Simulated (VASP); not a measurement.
Set up this calculation in VASP 6.6.1, as the native input.

```yaml
Task: relaxation of the atoms
Functional: PBE
Potentials_or_basis: VASP PAW PBE potentials, release 64 (Zr_sv, N)
Cutoff: 520 eV
k_mesh: 12 × 12 × 1
Occupations: methfessel-paxton, width 0.1 eV
Spin: no spin polarisation
Dipole_correction: yes
Further_INCAR_settings: ALGO = Normal; EDIFF = 1e-06; IBRION = 2; EDIFFG = -0.01; NSW = 80
```

The structure of ZrN lies in POSCAR:

```
ZrN
1.0
    3.2492474845      0.0000000000      0.0000000000
    0.0000000000      3.2492474845      0.0000000000
    0.0000000000      0.0000000000     20.8926948376
Zr N
4 4
Direct
    0.0000000000      0.0000000000      0.3350453378
    0.5000000000      0.5000000000      0.4450151126
    0.0000000000      0.0000000000      0.5549848874
    0.5000000000      0.5000000000      0.6649546622
    0.5000000000      0.5000000000      0.3350453378
    0.0000000000      0.0000000000      0.4450151126
    0.5000000000      0.5000000000      0.5549848874
    0.0000000000      0.0000000000      0.6649546622
```

The input as run:

INCAR

```
ALGO = Normal ; DIPOL = 0.5 0.5 0.500
EDIFF = 1E-6 ; EDIFFG = -0.01
ENCUT = 520 ; GGA = PE
IBRION = 2 ; IDIPOL = 3
ISIF = 2 ; ISMEAR = 1
LASPH = True ; LCHARG = False
LDIPOL = True ; LREAL = False
LWAVE = False ; NELM = 100
NSW = 80 ; PREC = Accurate
SIGMA = 0.1
```

KPOINTS

```
k-points
0
Gamma
  12 12 1
```

Potentials or basis: VASP PAW PBE potentials, release 64 (Zr_sv, N).

The run is started by

```sh
$ cat potpaw_PBE.64/Zr_sv/POTCAR potpaw_PBE.64/N/POTCAR > POTCAR
$ mpirun -np 1 vasp_std > vasp.out
```

Results of the run:

```
Energy gained by relaxing    : 31.1 meV/atom
Ionic steps                  : 12
Largest force after relaxing : 0.007 eV/Å
Band gap on the k mesh       : zero (bands 34 and 35 overlap by 2.64 eV)
```

Wall time 16 min on 1 thread of AMD EPYC 9R45 96-Core Processor (Zen 5), on a shared host, peak memory 0.39 GiB.
